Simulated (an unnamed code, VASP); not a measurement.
Al8H: VASP beside the unnamed code

INCAR

```
PREC = Accurate ; ENCUT = 520
EDIFF = 1E-6 ; ISMEAR = 0
SIGMA = 0.1 ; LREAL = Auto
LASPH = T ; NELM = 60
ALGO = Normal ; ISIF = 2
LWAVE = F ; LCHARG = F
LDIPOL = T ; IDIPOL = 3
DIPOL = 0.5 0.5 0.289 ; GGA = PE
NBANDS = 40
```

KPOINTS

```
regular mesh
0
Gamma
  5 4 1
```

File POSCAR:

```
Al8H
1.0
    5.7135165837      0.0000000000      0.0000000000
    0.0000000000      8.0801326415      0.0000000000
    0.0000000000      0.0000000000     22.2432786975
Al H
16 2
Direct
    0.2500000000      0.2500000000      0.1798296040
    0.2500000000      0.7500000000      0.1798296040
    0.7500000000      0.2500000000      0.1798296040
    0.7500000000      0.7500000000      0.1798296040
    0.0000000000      0.0000000000      0.2440458181
    0.0000000000      0.5000000000      0.2440458181
    0.5000000000      0.0000000000      0.2440458181
    0.5000000000      0.5000000000      0.2440458181
    0.2500000000      0.2500000000      0.3102598702
    0.2500000000      0.7500000000      0.3102598702
    0.7500000000      0.2500000000      0.3102598702
    0.7500000000      0.7500000000      0.3102598702
    0.0000000000      0.0000000000      0.3705963860
    0.0000000000      0.5000000000      0.3705963860
    0.5000000000      0.0000000000      0.3705963860
    0.5000000000      0.5000000000      0.3705963860
    0.7500000000     -0.0730804835      0.3908272164
    0.7500000000      0.0730804835      0.3908272164
```

Input for the unnamed code:

```yaml
crystal:
  lattice:
    - [5.7135165837, 0.0, 0.0]
    - [0.0, 8.0801326415, 0.0]
    - [0.0, 0.0, 22.2432786975]
  atoms:
    - { symbol: Al, position: [0.25, 0.25, 0.179829604] }
    - { symbol: Al, position: [0.25, 0.75, 0.179829604] }
    - { symbol: Al, position: [0.75, 0.25, 0.179829604] }
    - { symbol: Al, position: [0.75, 0.75, 0.179829604] }
    - { symbol: Al, position: [0.0, 0.0, 0.2440458181] }
    - { symbol: Al, position: [0.0, 0.5, 0.2440458181] }
    - { symbol: Al, position: [0.5, 0.0, 0.2440458181] }
    - { symbol: Al, position: [0.5, 0.5, 0.2440458181] }
    - { symbol: Al, position: [0.25, 0.25, 0.3102598702] }
    - { symbol: Al, position: [0.25, 0.75, 0.3102598702] }
    - { symbol: Al, position: [0.75, 0.25, 0.3102598702] }
    - { symbol: Al, position: [0.75, 0.75, 0.3102598702] }
    - { symbol: Al, position: [0.0, 0.0, 0.370596386] }
    - { symbol: Al, position: [0.0, 0.5, 0.370596386] }
    - { symbol: Al, position: [0.5, 0.0, 0.370596386] }
    - { symbol: Al, position: [0.5, 0.5, 0.370596386] }
    - { symbol: H, position: [0.75, -0.0730804835, 0.3908272164] }
    - { symbol: H, position: [0.75, 0.0730804835, 0.3908272164] }
basis:
  ecutwfc: 420
kpoints:
  mp_grid: { grid: [5, 4, 1] }
hamiltonian:
  xc: pbe
  pseudopotentials: { kind: paw, paw: { folder: soft_1 } }
scf:
  occupations: { method: gaussian, width: 0.1 }
output:
  forces: true
  eigenvalues: true
efield:
  axis: 3
  dipole_correction: true
  ramp_width: 0.04
```

Alike in both runs: task single point; functional PBE; k mesh 5 × 4 × 1; occupations gaussian, width 0.1 eV; no spin polarisation.

|  | VASP | unnamed code |
| --- | --- | --- |
| version | VASP 6.6.1 | unnamed code |
| potentials or method | VASP PAW PBE potentials, release 64 (Al, H) | scalar-relativistic, plane waves, PAW |
| plane-wave cutoff (eV) | 520 | 420 |
| valence electrons in the cell | 50 | 50 |

```csv
,VASP,unnamed code,unnamed code less VASP
gap on the k mesh at the Fermi level (eV),none,none,-
rms of the force components (eV/Å),0.904,0.906,+0.0020
```

Atom by atom the forces differ by 0.003 eV/Å (rms over components). A gap of «none» marks a metal or a gap that the smearing closes.

Run times:

|  | VASP | unnamed code |
| --- | --- | --- |
| wall time | not given | 35 s |
| run on | 1 core | 1 thread |
| processor | Intel Xeon 6975P-C (Granite Rapids) | Arm Neoverse V2 |
| launch command | `mpirun -np 1 vasp_std > vasp.out` | `dft run input.yaml --threads 1 --pin off --max-ram 3072MiB --backend cpu --events-out ev --progress --plain --runs-dir out` |

Each run was timed once on a shared host, so it is rough. A time includes anything else that the run computed. The unnamed code was a development build. These times show the scale of the cost.
